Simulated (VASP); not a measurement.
# PtS2 (Cm) in VASP: single point with PBEsol

Aim: the single point of PtS2 with PBEsol.

Program: VASP 6.6.1. These are calculated values, not measurements. Logs are shortened: lines on timing, memory, paths and dates and some standing lists are left out, and cuts for length are marked.

## 1. The cell of the first run

It takes space group Cm (No. 8, monoclinic). Conventional cell: a = 6.137 Å, b = 3.543 Å, c = 5.039 Å, α = 90.00°, β = 90.00°, γ = 90.00°. Within 3.1 Å of Pt (site symmetry m) lie 6 S at 2.36 to 2.49 Å. Within 3.3 Å of S (site symmetry m) lie 3 Pt at 2.36 to 2.49 Å and 6 S at 3.18 to 3.28 Å. S (site symmetry m) has 3 Pt at 2.40 Å and 6 S at 3.18 to 3.28 Å within 3.3 Å.

## 2. Single point, PBEsol (atom 2 (S) moved by (+0.000, +0.100) A along x and y)

Input file INCAR:

```
PREC = Accurate ; ENCUT = 520
EDIFF = 1E-7 ; ISMEAR = 0
SIGMA = 0.05 ; LREAL = False
LASPH = True ; NELM = 100
ALGO = Normal ; ISIF = 2
LWAVE = False ; LCHARG = True
GGA = PS ; LELF = True
LVHAR = True ; NBANDS = 18
```

Input file KPOINTS:

```
Automatic mesh
0
Gamma
  12 12 8
```

Input file POSCAR:

```
PtS2
1.0
    3.5431994758      0.0000000000      0.0000000000
   -1.7715997379      3.0685007567      0.0000000000
    0.0000000000      0.0000000000      5.0388000000
Pt S
1 2
Direct
    0.0000000000      0.0000000000      0.0000000000
    0.3496279358      0.6992558716      0.2500000000
    0.6666666667      0.3333333333      0.7500000000
```

Potentials or basis: VASP PAW PBE potentials, release 64 (Pt, S).

On the command line:

```sh
$ cat potpaw_PBE.64/Pt/POTCAR potpaw_PBE.64/S/POTCAR > POTCAR
$ mpirun -np 1 vasp_std > vasp.out
```

OUTCAR:

```text
PREC = Accurate
   ENCUT = 520
   EDIFF = 1E-7
   ISMEAR = 0
   LREAL = False
   LASPH = True
   NELM = 100
   ISIF = 2
   GGA = PS

 ion  position               nearest neighbor table
   1  0.000  0.000  0.000-   2 2.36   2 2.36   3 2.40   3 2.40   3 2.40   2 2.49
   2  0.350  0.699  0.250-   1 2.36   1 2.36   1 2.49
   3  0.667  0.333  0.750-   1 2.40   1 2.40   1 2.40

  LATTYP: Found a hexagonal cell.
 ALAT       =     3.5431994758
 C/A-ratio  =     1.4221045229

  Lattice vectors:

 A1 = (   3.5431994758,   0.0000000000,   0.0000000000)
 A2 = (  -1.7715997379,   3.0685007567,   0.0000000000)
 A3 = (   0.0000000000,   0.0000000000,   5.0388000000)

Analysis of symmetry for initial positions (statically):
=====================================================================
 Subroutine PRICEL returns:
 Original cell was already a primitive cell.

 Routine SETGRP: Setting up the symmetry group for a
 hexagonal supercell.

 Subroutine GETGRP returns: Found  2 space group operations
 (whereof  2 operations were pure point group operations)
 out of a pool of 24 trial point group operations.

The static configuration has the point symmetry C_1h.

Analysis of symmetry for dynamics (positions and initial velocities):
=====================================================================
 Subroutine PRICEL returns:
 Original cell was already a primitive cell.

 Routine SETGRP: Setting up the symmetry group for a
 hexagonal supercell.

 Subroutine GETGRP returns: Found  2 space group operations
 (whereof  2 operations were pure point group operations)
 out of a pool of 24 trial point group operations.

The dynamic configuration has the point symmetry C_1h.

 Subroutine INISYM returns: Found  2 space group operations
 (whereof  2 operations are pure point group operations),
 and found     1 'primitive' translations

----------------------------------------------------------------------------------------

                                     Primitive cell

  volume of cell :      54.7834

  direct lattice vectors                    reciprocal lattice vectors
     3.543199476  0.000000000  0.000000000     0.282230794  0.162946025  0.000000000
    -1.771599738  3.068500757  0.000000000     0.000000000  0.325892049  0.000000000
     0.000000000  0.000000000  5.038800000     0.000000000  0.000000000  0.198459951

  length of vectors
     3.543199476  3.543199476  5.038800000     0.325892049  0.325892049  0.198459951

  position of ions in fractional coordinates (direct lattice)
     0.000000000  0.000000000  0.000000000
     0.349627936  0.699255872  0.250000000
     0.666666667  0.333333333  0.750000000

  ion indices of the primitive-cell ions
   primitive index   ion index
                 1           1
                 2           2
                 3           3

----------------------------------------------------------------------------------------

 KPOINTS: Automatic mesh

Automatic generation of k-mesh.
 Grid dimensions read from file:
 generate k-points for:   12   12    8

 Generating k-lattice:

  Cartesian coordinates                     Fractional coordinates (reciprocal lattice)
     0.023519233  0.013578835  0.000000000     0.083333333  0.000000000  0.000000000
     0.000000000  0.027157671  0.000000000     0.000000000  0.083333333  0.000000000
     0.000000000  0.000000000  0.024807494     0.000000000  0.000000000  0.125000000

  Length of vectors
     0.027157671  0.027157671  0.024807494

  Shift w.r.t. Gamma in fractional coordinates (k-lattice)
     0.000000000  0.000000000  0.000000000

 Subroutine IBZKPT returns following result:
 ===========================================

 Found    320 irreducible k-points:

 Following reciprocal coordinates:
            Coordinates               Weight
  0.000000  0.000000  0.000000      1.000000
  0.083333  0.000000  0.000000      4.000000
  0.000000  0.083333  0.000000      2.000000
  0.166667  0.000000  0.000000      4.000000
  0.000000  0.166667  0.000000      2.000000
  0.250000 -0.000000  0.000000      4.000000
[... 16 lines left out ...]
 -0.083333  0.416667  0.000000      4.000000
 -0.416667  0.333333  0.000000      4.000000
 [... further k-points ...]
   k-points           NKPTS =    320   k-points in BZ     NKDIM =    320   number of bands    NBANDS=     18
   number of dos      NEDOS =    301   number of ions     NIONS =      3
   total plane-waves  NPLWV =  31360
   dimension x,y,z NGX =    28 NGY =   28 NGZ =   40
   dimension x,y,z NGXF=    56 NGYF=   56 NGZF=   80
   ions per type =               1   2
   NGX,Y,Z   is equivalent  to a cutoff of  13.14, 13.14, 13.20 a.u.
   NGXF,Y,Z  is equivalent  to a cutoff of  26.28, 26.28, 26.39 a.u.
 SYSTEM =  unknown system
   PREC   = accura    normal or accurate (medium, high low for compatibility)
   ISTART =      0    job   : 0-new  1-cont  2-samecut
   ICHARG =      2    charge: 1-file 2-atom 10-const
   ISPIN  =      1    spin polarized calculation?
   LNONCOLLINEAR =      F non collinear calculations
   LSORBIT =      F    spin-orbit coupling
   LASPH  =      T    aspherical Exc in radial PAW
   ENCUT  =  520.0 eV  38.22 Ry    6.18 a.u.   6.59  6.59  9.37*2*pi/ulx,y,z
   NELM   =    100;   NELMIN=  2; NELMDL= -5     # of ELM steps
   EDIFF  = 0.1E-06   stopping-criterion for ELM
   LREAL  =      F    real-space projection
   EDIFFG = 0.1E-05   stopping-criterion for IOM
   NSW    =      0    number of steps for IOM
   IBRION =     -1    ionic relax: 0-MD 1-quasi-New 2-CG
   NFREE  =      0    steps in history (QN), initial steepest desc. (CG)
   ISIF   =      2    stress and relaxation
   ISYM   =      2    0-nonsym 1-usesym 2-fastsym
   POTIM  = 0.5000    time-step for ionic-motion
   TEBEG  =    0.0;   TEEND  =   0.0 temperature during run
   PSTRESS=    0.0 pullay stress
   NELECT =      22.0000    total number of electrons
   NUPDOWN=      -1.0000    fix difference up-down
   EMIN   =  10.00;   EMAX   =-10.00  energy-range for DOS
   EFERMI =   0.00;   METHOD = LEGACY
   ISMEAR =     0;   SIGMA  =   0.05  broadening in eV -4-tet -1-fermi 0-gaus
   EFERMI_NEDOS =   21; number of points for ismear=-14 and -15
   IALGO  =     38    algorithm
   IMIX   =      4    mixing-type and parameters
     AMIX     =   0.40;   BMIX     =  1.00
     AMIX_MAG =   1.60;   BMIX_MAG =  1.00
  volume/ion in A,a.u.               =      18.26       123.23
  Fermi-wavevector in a.u.,A,eV,Ry     =   1.207812  2.282434 19.848319  1.458810
  Thomas-Fermi vector in A             =   2.343439
   LORBIT       =      0    0 simple, 1 ext, 2 COOP (PROOUT), +10 PAW based schemes
   GGA     = PS    functional components
   LHFCALC =     F    Hartree Fock is set to
   AEXX    =    0.0000 exact exchange contribution
   IVDW    =     0    specifies the selected vdW correction
   LEPSILON=     F    determine dielectric tensor
   LRPA    =     F    only Hartree local field effects (RPA)
 non-spin polarized calculation
 Gauss-broadening in eV      SIGMA  =   0.05
  energy-cutoff  :      520.00
  volume of cell :       54.78
 maximum number of plane-waves:      1507
   NGX = 13   NGY = 13   NGZ = 19

 number of electron      22.0000000 magnetization

 Free energy of the ion-electron system (eV)
  ---------------------------------------------------
  ext. energy  EPLUGINS =         0.00000000
  ---------------------------------------------------
  free energy    TOTEN  =       -16.92490008 eV

  energy without entropy =      -16.92490008  energy(sigma->0) =      -16.92490008

 E-fermi :   6.9809     XC(G=0): -10.8845

 val. band max:        6.7821307359   @ k =   0.0000   0.0000   0.0000
 cond. band min:       7.1873011384   @ k =  -0.0833   0.3333   0.2500
 fundamental gap:      0.4051704025
 Fermi energy:         6.9809400029

 k-point     1 :       0.0000    0.0000    0.0000
  band No.  band energies     occupation
      1      -8.5101      2.00000
      2      -5.6415      2.00000
      3      -0.3629      2.00000
      4       0.2238      2.00000
      5       0.3687      2.00000
      6       2.9001      2.00000
[... 10 lines left out ...]
     17      14.8641      0.00000
     18      19.4334      0.00000

 k-point     2 :       0.0833    0.0000    0.0000
  band No.  band energies     occupation
      1      -8.4213      2.00000
      2      -5.6811      2.00000
      3      -0.2620      2.00000
      4       0.2813      2.00000
      5       0.4270      2.00000
      6       2.7486      2.00000
[... 10 lines left out ...]
     17      14.9461      0.00000
     18      17.8812      0.00000

 k-point     3 :       0.0000    0.0833    0.0000
  band No.  band energies     occupation
      1      -8.4241      2.00000
      2      -5.6758      2.00000
      3      -0.2719      2.00000
      4       0.2709      2.00000
      5       0.4169      2.00000
      6       2.8417      2.00000
[... 10 lines left out ...]
     17      15.1292      0.00000
     18      18.2188      0.00000

 k-point     4 :       0.1667    0.0000    0.0000
  band No.  band energies     occupation
      1      -8.1642      2.00000
      2      -5.7884      2.00000
      3       0.0246      2.00000
      4       0.4505      2.00000
      5       0.5865      2.00000
      6       2.2966      2.00000
[... 375 lines left out ...]
      4       0.8093      2.00000
      5       1.3502      2.00000
      6       1.7021      2.00000
[... 10 lines left out ...]
     17      15.5152      0.00000
     18      16.4225      0.00000

 k-point    23 :      -0.0833    0.4167    0.0000
  band No.  band energies     occupation
      1      -7.0692      2.00000
      2      -6.1383      2.00000
      3       0.1127      2.00000
      4       0.6309      2.00000
      5       1.2248      2.00000
      6       1.8012      2.00000
[... 10 lines left out ...]
     17      15.7062      0.00000
     18      16.3625      0.00000

 k-point    24 :      -0.4167    0.3333    0.0000
  band No.  band energies     occupation
      1      -7.0125      2.00000
      2      -6.1826      2.00000
      3      -0.0195      2.00000
      4       0.8302      2.00000
      5       1.3770      2.00000
      6       1.7849      2.00000
[... 10 lines left out ...]
     17      15.5246      0.00000
     18      16.3943      0.00000

 [... further k-points ...]

------------------------ aborting loop because EDIFF is reached ----------------------------------------

  FORCE on cell =-STRESS in cart. coord.  units (eV):
  Direction    XX          YY          ZZ          XY          YZ          ZX
  --------------------------------------------------------------------------------------
  -------------------------------------------------------------------------------------
  Total       -0.2309378     -1.1226284     -1.4457105      0.0000000     -0.9180787      0.0000000
  in kB       -6.7539301    -32.8320244    -42.2807765      0.0000000    -26.8498288      0.0000000
  external PRESSURE =     -27.2889103 kB  Pullay stress =       0.0000000 kB

 VOLUME and BASIS-vectors are now :
 -----------------------------------------------------------------------------
  energy-cutoff  :      520.00
  volume of cell :       54.78
      direct lattice vectors                 reciprocal lattice vectors
     3.543199476  0.000000000  0.000000000     0.282230794  0.162946025  0.000000000
    -1.771599738  3.068500757  0.000000000     0.000000000  0.325892049  0.000000000
     0.000000000  0.000000000  5.038800000     0.000000000  0.000000000  0.198459951

 POSITION                                       TOTAL-FORCE (eV/Angst)
 -----------------------------------------------------------------------------------
      0.00000      0.00000      0.00000        -0.000000      0.720080     -0.080181
      0.00000      2.14567      1.25970        -0.000000     -0.773852     -0.496572
      1.77160      1.02283      3.77910         0.000000      0.053771      0.576753
 -----------------------------------------------------------------------------------
    total drift:                               -0.000000     -0.000008     -0.000008

  FREE ENERGIE OF THE ION-ELECTRON SYSTEM (eV)
  ---------------------------------------------------
  free  energy   TOTEN  =       -16.9249000781 eV

  energy  without entropy=      -16.9249000781  energy(sigma->0) =      -16.92490008
```

It took 3.8 min on 1 thread of Intel Xeon 8481C, shared host; peak memory 0.42 GiB.

What came out:

```
Free energy            : -16.9249 eV
Pressure               : -2.7 GPa
Largest force          : 0.919 eV/Å
Band gap on the k mesh : 0.41 eV (least direct gap 0.61 eV)
```

Forces on the atoms (eV/Å):
```
Pt   0.000  0.720 -0.080
S    0.000 -0.774 -0.497
S    0.000  0.054  0.577
```

Stress tensor (GPa, compression positive):
```
-0.68  0.00  0.00
 0.00 -3.28 -2.68
 0.00 -2.68 -4.23
```

Levels at points of the mesh, in eV from the valence-band top:
```
           k point  band 9  band 10  band 11  band 12  band 13  band 14
(0.00, 0.00, 0.00)   -1.23    -0.97     0.00     1.60     1.91     4.37
(0.50, 0.00, 0.00)   -3.12    -3.05    -2.53     1.31     2.31     5.25
(0.00, 0.50, 0.00)   -3.06    -2.96    -2.55     1.04     2.53     5.43
(0.00, 0.00, 0.50)   -1.47    -1.42    -1.25     2.32     2.52     5.39
(0.50, 0.00, 0.50)   -2.87    -2.58    -1.55     1.26     2.05     4.94
(0.00, 0.50, 0.50)   -2.70    -2.70    -1.37     1.48     2.07     4.66
```

Caveat: the cell differs from its parent crystal (atom 2 (S) moved by (+0.000, +0.100) A along x and y); the PAW data sets were made with another functional, which shifts forces and pressure a little; spin-orbit coupling is left out, which moves the levels of the heavy elements.
